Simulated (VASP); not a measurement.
A run of VASP 6.6.1 is set up as follows.

File INCAR:

```
PREC = Accurate
ENCUT = 500
EDIFF = 1E-6
ISMEAR = 0
SIGMA = 0.1
LREAL = F
LASPH = T
NELM = 120
ALGO = Normal
ISIF = 2
LWAVE = F
LCHARG = F
GGA = PS
NBANDS = 25
GGA_COMPAT = F
```

Contents of KPOINTS:

```
Automatic mesh
0
Gamma
  4 4 2
```

The input POSCAR:

```
CsHS
1.0
    2.5852340699     -3.6730822336      0.0000000000
    2.5852340699      3.6730822336      0.0000000000
    0.0000000000      0.0000000000      9.0123242490
Cs H S
2 2 2
Direct
    0.0000000000      0.0000000000      0.0000000000
    0.0000000000      0.0000000000      0.5000000000
    0.5504940288      0.4495059712      0.7500000000
    0.4495059712      0.5504940288      0.2500000000
    0.6346950086      0.3653049914      0.2500000000
    0.3653049914      0.6346950086      0.7500000000
```

Potentials or basis: VASP PAW PBE potentials, release 64 (Cs_sv, H, S).

Command:

```sh
$ cat potpaw_PBE.64/Cs_sv/POTCAR potpaw_PBE.64/H/POTCAR potpaw_PBE.64/S/POTCAR > POTCAR
$ mpirun -np 1 vasp_std > vasp.out
```

Q: Predict the pressure.

A: 0.0 GPa.

Q: Estimate the largest force.

A: 0.059 eV/Å.

Stress tensor (GPa, compression positive):
```
 0.05  0.00  0.00
 0.00 -0.11  0.00
 0.00  0.00  0.15
```

Caveat: the PAW data sets were made with another functional, which shifts forces and pressure a little.

Cost: the PBEsol single point behind this (6 atoms in its input) took 66 s of wall time on one MPI rank of Intel Xeon (Emerald Rapids). The host was shared with other jobs.
